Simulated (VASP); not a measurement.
Input of a VASP 6.6.1 run:

The input INCAR:

```
  AGGAC = 1.0
  AGGAX = 1.0
  ALDAC = 0.0
  ALDAX = 1.0
  ALGO = Normal
  EDIFF = 1E-6
  ENCUT = 500
  GGA = B5
  GGA_COMPAT = F
  ISIF = 2
  ISMEAR = -1
  LASPH = T
  LCHARG = F
  LREAL = F
  LWAVE = F
  NBANDS = 14
  NELM = 120
  PREC = Accurate
  SIGMA = 0.1
```

The input KPOINTS:

```
k-points
0
Gamma
  8 8 12
```

POSCAR

```
P
1.0
    4.7399732064      0.0000000000      0.0000000000
   -2.3699866032      4.1049372100      0.0000000000
    0.0000000000      0.0000000000      2.5516507633
P
3
Direct
    0.0000000000      1.0000000000      0.0000000000
    0.3333333333      0.6666666667      0.5000000000
    0.6666666667      0.3333333333      0.5000000000
```

Potentials or basis: VASP PAW PBE potentials, release 64 (P).

Launch:

```bash
$ cat potpaw_PBE.64/P/POTCAR > POTCAR
$ mpirun -np 1 vasp_std > vasp.out
```

What does it give for the band gap on the k mesh?

Zero (an odd number of electrons rules out a gap without spin polarisation).

Predict the pressure.

0.2 GPa.

Caveat: the PAW data sets were made with another functional, which shifts forces and pressure a little; an odd number of electrons without spin polarisation forces a metal; a magnetic or distorted state may lie lower.

The BLYP single point behind this (3 atoms in its input) took 44 s of wall time on one MPI rank of AMD EPYC (Zen 4). The host was shared with other jobs, which can slow a run.
